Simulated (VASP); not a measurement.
# ErGaP2 (P4/mmm) in VASP: single point with PBE

Aim: the single point of ErGaP2 with PBE.

Program: VASP 6.6.1. These are calculated values, not measurements. Logs are shortened: lines on timing, memory, paths and dates and some standing lists are left out, and cuts for length are marked.

## (1) The cell of the first run

Symmetry: P4/mmm, No. 123, tetragonal system. Conventional cell: a = 3.968 Å, b = 3.968 Å, c = 5.341 Å, α = 90.00°, β = 90.00°, γ = 90.00°. Within 3.5 Å of Er (site symmetry 4/mmm) lie 6 P at 2.67 to 2.81 Å. Ga (site symmetry 4/mmm) has 6 P at 2.67 to 2.81 Å within 3.5 Å. Within 3.5 Å of P (site symmetry 4/mmm) lie 2 Ga at 2.67 Å and 4 Er at 2.81 Å. Within 3.5 Å of P (site symmetry 4/mmm) lie 2 Er at 2.67 Å and 4 Ga at 2.81 Å.

The cell was generated, and may not be a known phase.

## (2) Single point, PBE

Contents of INCAR:

```
SYSTEM = ErGaP2
ALGO     = All            ! electronic algorithm
EDIFF    = 1E-6           ! SCF threshold, eV
ENCUT    = 690            ! plane-wave cutoff, eV
GGA      = PE             ! functional
GGA_COMPAT= .False.      
ISEARCH  = 1            
ISIF     = 2              ! what is computed and relaxed
ISMEAR   = 0              ! smearing method
KPAR     = 4            
LASPH    = .True.         ! aspherical terms in the spheres
LCHARG   = .True.         ! write CHGCAR
LMAXMIX  = 6              ! l up to which the mixer works
LREAL    = .False.        ! projectors in reciprocal space
LVHAR    = .True.       
LWAVE    = .False.        ! write WAVECAR
NBANDS   = 30             ! bands
NELM     = 300            ! most SCF steps
PREC     = Accurate       ! precision mode
SIGMA    = 0.1            ! smearing width, eV
```

Contents of KPOINTS:

```
k-points
0
Gamma
  4 4 4
  0 0 0
```

Contents of POSCAR:

```
ErGaP2
1.0
    3.9684288600      0.0000000000      0.0000000000
    0.0000000000      3.9684288600      0.0000000000
    0.0000000000      0.0000000000      5.3412779100
Er Ga P
1 1 2
Direct
    0.5000000000      0.5000000000      0.5000000000
    0.0000000000      0.0000000000      0.0000000000
    0.0000000000      0.0000000000      0.5000000000
    0.5000000000      0.5000000000      0.0000000000
```

Potentials or basis: VASP PAW PBE potentials, release 64 (Er, Ga_d, P).

Started as:

```bash
cat potpaw_PBE.64/Er/POTCAR potpaw_PBE.64/Ga_d/POTCAR potpaw_PBE.64/P/POTCAR > POTCAR
mpirun -np 4 vasp_std > vasp.out
```

OUTCAR:

```text
SYSTEM = ErGaP2
   EDIFF = 1E-6
   ENCUT = 690
   GGA = PE
   ISIF = 2
   ISMEAR = 0
   LASPH = .True.
   LREAL = .False.
   NELM = 300
   PREC = Accurate

 ion  position               nearest neighbor table
   1  0.500  0.500  0.500-   4 2.67   4 2.67   3 2.81   3 2.81   3 2.81   3 2.81
   2  0.000  0.000  0.000-   3 2.67   3 2.67   4 2.81   4 2.81   4 2.81   4 2.81
   3  0.000  0.000  0.500-   2 2.67   2 2.67   1 2.81   1 2.81   1 2.81   1 2.81
   4  0.500  0.500  0.000-   1 2.67   1 2.67   2 2.81   2 2.81   2 2.81   2 2.81

  LATTYP: Found a simple tetragonal cell.
 ALAT       =     3.9684288600
 C/A-ratio  =     1.3459427140

  Lattice vectors:

 A1 = (   3.9684288600,   0.0000000000,   0.0000000000)
 A2 = (   0.0000000000,   3.9684288600,   0.0000000000)
 A3 = (   0.0000000000,   0.0000000000,   5.3412779100)

Analysis of symmetry for initial positions (statically):
=====================================================================
 Subroutine PRICEL returns:
 Original cell was already a primitive cell.

 Routine SETGRP: Setting up the symmetry group for a
 simple tetragonal supercell.

 Subroutine GETGRP returns: Found 16 space group operations
 (whereof 16 operations were pure point group operations)
 out of a pool of 16 trial point group operations.

The static configuration has the point symmetry D_4h.

Analysis of symmetry for dynamics (positions and initial velocities):
=====================================================================
 Subroutine PRICEL returns:
 Original cell was already a primitive cell.

 Routine SETGRP: Setting up the symmetry group for a
 simple tetragonal supercell.

 Subroutine GETGRP returns: Found 16 space group operations
 (whereof 16 operations were pure point group operations)
 out of a pool of 16 trial point group operations.

The dynamic configuration has the point symmetry D_4h.

 Subroutine INISYM returns: Found 16 space group operations
 (whereof 16 operations are pure point group operations),
 and found     1 'primitive' translations

----------------------------------------------------------------------------------------

                                     Primitive cell

  volume of cell :      84.1167

  direct lattice vectors                    reciprocal lattice vectors
     3.968428860  0.000000000  0.000000000     0.251988894  0.000000000  0.000000000
     0.000000000  3.968428860  0.000000000     0.000000000  0.251988894  0.000000000
     0.000000000  0.000000000  5.341277910     0.000000000  0.000000000  0.187221114

  length of vectors
     3.968428860  3.968428860  5.341277910     0.251988894  0.251988894  0.187221114

  position of ions in fractional coordinates (direct lattice)
     0.500000000  0.500000000  0.500000000
     0.000000000  0.000000000  0.000000000
     0.000000000  0.000000000  0.500000000
     0.500000000  0.500000000  0.000000000

  ion indices of the primitive-cell ions
   primitive index   ion index
                 1           1
                 2           2
                 3           3
                 4           4

----------------------------------------------------------------------------------------

 KPOINTS: k-points

Automatic generation of k-mesh.
 Grid dimensions read from file:
 generate k-points for:    4    4    4

 Generating k-lattice:

  Cartesian coordinates                     Fractional coordinates (reciprocal lattice)
     0.062997224  0.000000000  0.000000000     0.250000000  0.000000000  0.000000000
     0.000000000  0.062997224  0.000000000     0.000000000  0.250000000  0.000000000
     0.000000000  0.000000000  0.046805278     0.000000000  0.000000000  0.250000000

  Length of vectors
     0.062997224  0.062997224  0.046805278

  Shift w.r.t. Gamma in fractional coordinates (k-lattice)
     0.000000000  0.000000000  0.000000000

 Subroutine IBZKPT returns following result:
 ===========================================

 Found     18 irreducible k-points:

 Following reciprocal coordinates:
            Coordinates               Weight
  0.000000  0.000000  0.000000      1.000000
  0.250000  0.000000  0.000000      4.000000
  0.500000  0.000000  0.000000      2.000000
  0.250000  0.250000  0.000000      4.000000
  0.500000  0.250000  0.000000      4.000000
  0.500000  0.500000  0.000000      1.000000
[... 10 lines left out ...]
  0.500000  0.250000  0.500000      4.000000
  0.500000  0.500000  0.500000      1.000000
   k-points           NKPTS =     18   k-points in BZ     NKDIM =     18   number of bands    NBANDS=     30
   number of dos      NEDOS =    301   number of ions     NIONS =      4
   total plane-waves  NPLWV =  62208
   dimension x,y,z NGX =    36 NGY =   36 NGZ =   48
   dimension x,y,z NGXF=    72 NGYF=   72 NGZF=   96
   ions per type =               1   1   2
   NGX,Y,Z   is equivalent  to a cutoff of  15.08, 15.08, 14.94 a.u.
   NGXF,Y,Z  is equivalent  to a cutoff of  30.16, 30.16, 29.88 a.u.
 SYSTEM =  ErGaP2
   PREC   = accura    normal or accurate (medium, high low for compatibility)
   ISTART =      0    job   : 0-new  1-cont  2-samecut
   ICHARG =      2    charge: 1-file 2-atom 10-const
   ISPIN  =      1    spin polarized calculation?
   LNONCOLLINEAR =      F non collinear calculations
   LSORBIT =      F    spin-orbit coupling
   LASPH  =      T    aspherical Exc in radial PAW
   ENCUT  =  690.0 eV  50.71 Ry    7.12 a.u.   8.50  8.50 11.44*2*pi/ulx,y,z
   NELM   =    300;   NELMIN=  2; NELMDL= -5     # of ELM steps
   EDIFF  = 0.1E-05   stopping-criterion for ELM
   LREAL  =      F    real-space projection
   EDIFFG = 0.1E-04   stopping-criterion for IOM
   NSW    =      0    number of steps for IOM
   IBRION =     -1    ionic relax: 0-MD 1-quasi-New 2-CG
   NFREE  =      0    steps in history (QN), initial steepest desc. (CG)
   ISIF   =      2    stress and relaxation
   ISYM   =      2    0-nonsym 1-usesym 2-fastsym
   POTIM  = 0.5000    time-step for ionic-motion
   TEBEG  =    0.0;   TEEND  =   0.0 temperature during run
   PSTRESS=    0.0 pullay stress
   NELECT =      45.0000    total number of electrons
   NUPDOWN=      -1.0000    fix difference up-down
   EMIN   =  10.00;   EMAX   =-10.00  energy-range for DOS
   EFERMI =   0.00;   METHOD = LEGACY
   ISMEAR =     0;   SIGMA  =   0.10  broadening in eV -4-tet -1-fermi 0-gaus
   EFERMI_NEDOS =   21; number of points for ismear=-14 and -15
   IALGO  =     58    algorithm
   IMIX   =      4    mixing-type and parameters
     AMIX     =   0.40;   BMIX     =  1.00
     AMIX_MAG =   1.60;   BMIX_MAG =  1.00
  volume/ion in A,a.u.               =      21.03       141.91
  Fermi-wavevector in a.u.,A,eV,Ry     =   1.328979  2.511407 24.030419  1.766186
  Thomas-Fermi vector in A             =   2.458176
   LORBIT       =      0    0 simple, 1 ext, 2 COOP (PROOUT), +10 PAW based schemes
   GGA     = PE    functional components
   LHFCALC =     F    Hartree Fock is set to
   AEXX    =    0.0000 exact exchange contribution
   IVDW    =     0    specifies the selected vdW correction
   LEPSILON=     F    determine dielectric tensor
   LRPA    =     F    only Hartree local field effects (RPA)
 non-spin polarized calculation
 Gauss-broadening in eV      SIGMA  =   0.10
  energy-cutoff  :      690.00
  volume of cell :       84.12
 maximum number of plane-waves:      3479
 NGX is ok and might be reduce to    36

 number of electron      45.0000000 magnetization

 Free energy of the ion-electron system (eV)
  ---------------------------------------------------
  ext. energy  EPLUGINS =         0.00000000
  ---------------------------------------------------
  free energy    TOTEN  =       -19.52733951 eV

  energy without entropy =      -19.40038310  energy(sigma->0) =      -19.46386130

 E-fermi :   4.1746     XC(G=0): -10.4168

 val. band max:        4.1690533186   @ k =   0.2500   0.2500   0.2500
 cond. band min:       4.1824435277   @ k =   0.5000   0.2500   0.2500
 fundamental gap:      0.0133902091
 Fermi energy:         4.1746226687

 k-point     1 :       0.0000    0.0000    0.0000
  band No.  band energies     occupation
      1     -43.4332      2.00000
      2     -17.8440      2.00000
      3     -17.6501      2.00000
      4     -17.6501      2.00000
      5     -10.4115      2.00000
      6     -10.3483      2.00000
[... 22 lines left out ...]
     29       8.1886      0.00000
     30       9.0542      0.00000

 k-point     2 :       0.2500    0.0000    0.0000
  band No.  band energies     occupation
      1     -43.4314      2.00000
      2     -17.8373      2.00000
      3     -17.7328      2.00000
      4     -17.6404      2.00000
      5     -10.4017      2.00000
      6     -10.3533      2.00000
[... 22 lines left out ...]
     29       9.0863      0.00000
     30       9.4781      0.00000

 k-point     3 :       0.5000    0.0000    0.0000
  band No.  band energies     occupation
      1     -43.4297      2.00000
      2     -17.8305      2.00000
      3     -17.8133      2.00000
      4     -17.6306      2.00000
      5     -10.3930      2.00000
      6     -10.3609      2.00000
[... 22 lines left out ...]
     29       8.7528      0.00000
     30       9.9581      0.00000

 k-point     4 :       0.2500    0.2500    0.0000
  band No.  band energies     occupation
      1     -43.4297      2.00000
      2     -17.8308      2.00000
      3     -17.7236      2.00000
      4     -17.7100      2.00000
      5     -10.3954      2.00000
      6     -10.3688      2.00000
[... 22 lines left out ...]
     29       8.6886      0.00000
     30       9.2508      0.00000

 k-point     5 :       0.5000    0.2500    0.0000
  band No.  band energies     occupation
      1     -43.4280      2.00000
      2     -17.8243      2.00000
      3     -17.7915      2.00000
      4     -17.7007      2.00000
      5     -10.3890      2.00000
      6     -10.3848      2.00000
[... 22 lines left out ...]
     29      10.3569      0.00000
     30      10.8218      0.00000
[... 328 lines left out ...]
     29      10.1142      0.00000
     30      10.1765      0.00000

 k-point    16 :       0.2500    0.2500    0.5000
  band No.  band energies     occupation
      1     -43.4296      2.00000
      2     -17.8558      2.00000
      3     -17.7226      2.00000
      4     -17.7094      2.00000
      5     -10.3786      2.00000
      6     -10.3663      2.00000
[... 22 lines left out ...]
     29       9.2958      0.00000
     30       9.5835      0.00000

 k-point    17 :       0.5000    0.2500    0.5000
  band No.  band energies     occupation
      1     -43.4279      2.00000
      2     -17.8484      2.00000
      3     -17.7904      2.00000
      4     -17.7001      2.00000
      5     -10.3818      2.00000
      6     -10.3712      2.00000
[... 22 lines left out ...]
     29       9.9118      0.00000
     30      10.2835      0.00000

 k-point    18 :       0.5000    0.5000    0.5000
  band No.  band energies     occupation
      1     -43.4262      2.00000
      2     -17.8416      2.00000
      3     -17.7687      2.00000
      4     -17.7687      2.00000
      5     -10.4018      2.00000
      6     -10.3664      2.00000
[... 22 lines left out ...]
     29       9.0263      0.00000
     30      11.3478      0.00000

------------------------ aborting loop because EDIFF is reached ----------------------------------------

  FORCE on cell =-STRESS in cart. coord.  units (eV):
  Direction    XX          YY          ZZ          XY          YZ          ZX
  --------------------------------------------------------------------------------------
  -------------------------------------------------------------------------------------
  Total       -1.8146159     -1.8146159      1.4706566      0.0000000      0.0000000      0.0000000
  in kB      -34.5631186    -34.5631186     28.0117005      0.0000000      0.0000000      0.0000000
  external PRESSURE =     -13.7048455 kB  Pullay stress =       0.0000000 kB

 VOLUME and BASIS-vectors are now :
 -----------------------------------------------------------------------------
  energy-cutoff  :      690.00
  volume of cell :       84.12
      direct lattice vectors                 reciprocal lattice vectors
     3.968428860  0.000000000  0.000000000     0.251988894  0.000000000  0.000000000
     0.000000000  3.968428860  0.000000000     0.000000000  0.251988894  0.000000000
     0.000000000  0.000000000  5.341277910     0.000000000  0.000000000  0.187221114

 POSITION                                       TOTAL-FORCE (eV/Angst)
 -----------------------------------------------------------------------------------
      1.98421      1.98421      2.67064         0.000000      0.000000      0.000000
      0.00000      0.00000      0.00000         0.000000      0.000000      0.000000
      0.00000      0.00000      2.67064         0.000000      0.000000      0.000000
      1.98421      1.98421      0.00000         0.000000      0.000000      0.000000
 -----------------------------------------------------------------------------------
    total drift:                                0.000000      0.000000      0.000000

  FREE ENERGIE OF THE ION-ELECTRON SYSTEM (eV)
  ---------------------------------------------------
  free  energy   TOTEN  =       -19.5273395114 eV

  energy  without entropy=      -19.4003886025  energy(sigma->0) =      -19.46386406
```

Wall time 1.7 min (4 MPI ranks of AMD EPYC 9R45 (Zen 5), shared host); peak memory 0.32 GiB.

What came out:

| Quantity | Value |
| --- | --- |
| Free energy | -19.5273 eV |
| Pressure | -1.4 GPa |
| Band gap on the k mesh | zero (an odd number of electrons rules out a gap without spin polarisation) |

Caveat: the k points lie up to 0.40 Å⁻¹ apart, too coarse for converged energies and pressures of a metal; spin-orbit coupling is left out, which moves the levels of the heavy elements; an odd number of electrons without spin polarisation forces a metal; a magnetic or distorted state may lie lower; semilocal functionals describe open f shells poorly, which spoils levels, moments and volumes. Spin polarisation is off, so any magnetic state and its effect on volume and gap are missing.
